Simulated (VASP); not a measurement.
A run of VASP 6.6.1 is set up as follows.

File INCAR:

```
PREC     = Accurate       # precision mode
ENCUT    = 520            # plane-wave cutoff, eV
EDIFF    = 1E-7           # SCF threshold, eV
ISMEAR   = 0              # smearing method
SIGMA    = 0.1            # smearing width, eV
LREAL    = False          # projectors in reciprocal space
LASPH    = True           # aspherical terms in the spheres
NELM     = 100            # most SCF steps
ALGO     = Normal         # electronic algorithm
ISIF     = 2              # what is computed and relaxed
LWAVE    = False          # write WAVECAR
LCHARG   = False          # write CHGCAR
GGA      = PE             # functional
IVDW     = 12             # dispersion correction
NBANDS   = 42             # bands
```

The input KPOINTS:

```
Automatic mesh
0
Gamma
  6 6 4
```

File POSCAR:

```
TiC12
1.0
    4.3026803145      0.0000000000      0.0000000000
   -2.1513401572      3.7262304567      0.0000000000
    0.0000000000      0.0000000000      7.0642074825
Ti C
1 12
Direct
    0.0000000000      0.0000000000      0.0000000000
    0.0000000000      0.6676266565      0.7358300974
    0.6676266565      0.0000000000      0.7358300974
    0.3323733435      0.3323733435      0.7358300974
    0.6676266565      0.6676266565      0.7358300974
    0.3323733435      0.0000000000      0.7358300974
    0.0000000000      0.3323733435      0.7358300974
    0.0000000000      0.6676266565      0.2641699026
    0.6676266565      0.0000000000      0.2641699026
    0.3323733435      0.3323733435      0.2641699026
    0.6676266565      0.6676266565      0.2641699026
    0.3323733435      0.0000000000      0.2641699026
    0.0000000000      0.3323733435      0.2641699026
```

Potentials or basis: VASP PAW PBE potentials, release 64 (Ti_sv, C).

Command:

```bash
$ cat potpaw_PBE.64/Ti_sv/POTCAR potpaw_PBE.64/C/POTCAR > POTCAR
$ mpirun -np 1 vasp_std > vasp.out
```

(1) Predict the pressure.

(2) Predict the band gap on the k mesh.

(3) What does it give for the dispersion energy per atom?

## Answers

(1) 0.3 GPa.

(2) zero (bands 30 and 31 overlap by 1.63 eV).

(3) -0.163 eV.

Timing: the PBE+D3(BJ) single point behind this (13 atoms in its input) took 53 s of wall time on one MPI rank of Intel Xeon 6975P-C (Granite Rapids). The host was shared with other jobs.
